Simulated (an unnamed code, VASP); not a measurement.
AlFeC4N4 in VASP and in the unnamed code

```
Al Fe C N
1.0
     5.85491    0.00000    0.00000
     0.00000    5.85491    0.00000
     0.00000    0.00000    5.85491
Al Fe C N
1 1 4 4
Direct
  0.50000 0.50000 0.50000
  0.00000 0.00000 0.00000
  0.19111 0.19111 0.19111
  0.19111 0.80889 0.80889
  0.80889 0.19111 0.80889
  0.80889 0.80889 0.19111
  0.30648 0.30648 0.30648
  0.30648 0.69352 0.69352
  0.69352 0.30648 0.69352
  0.69352 0.69352 0.30648
```

Alike in both runs: task single point; functional PBE; k mesh 4 × 4 × 4; occupations gaussian, width 0.1 eV; collinear spin.

```csv
,VASP,unnamed code
version,VASP 6.6.1,unnamed code
potentials or method,"VASP PAW PBE potentials, release 64 (Al, Fe, C, N)","scalar-relativistic, plane waves, PAW"
plane-wave cutoff (eV),520,420
valence electrons in the cell,47,55
```

```csv
,VASP,unnamed code,unnamed code less VASP
gap on the k mesh at the Fermi level (eV),0.81,0.81,-0.004
least direct gap on the mesh (eV),0.96,0.96,0.000
pressure (GPa),-2.8,-3.3,-0.43
rms of the force components (eV/Å),1.283,1.109,-0.1736
net moment per atom (μB),0.30,0.30,0.000
size of the moment on the site where the two differ most (μB),2.31,2.00,-0.315
```

Site moments also hang on the region over which each program counts them. Atom by atom the forces differ by 0.179 eV/Å (rms over components). The functional is the same, so the differences come from potentials, cutoffs and numerics. VASP's potentials hold 47 valence electrons a cell and the unnamed code's 55, so a difference there can come from the potentials and not from the codes.

Noted on VASP's run: the standard files for N, O and F lose accuracy on very short bonds.

Time and hardware:

|  | VASP | unnamed code |
| --- | --- | --- |
| wall time | not given | 27 s |
| run on | 1 core | 1 thread |
| processor | Intel Xeon 6975P-C (Granite Rapids) | Arm Neoverse V1 |
| launch command | `mpirun -np 1 vasp_std > vasp.out` | `dft run input.yaml --threads 1 --pin off --max-ram 2560MiB --backend cpu --events-out ev --progress --plain --runs-dir out` |

Each time is that of a single run on a shared host, so it is rough. A run may also have computed things that aren't shown. The unnamed code was a development build.
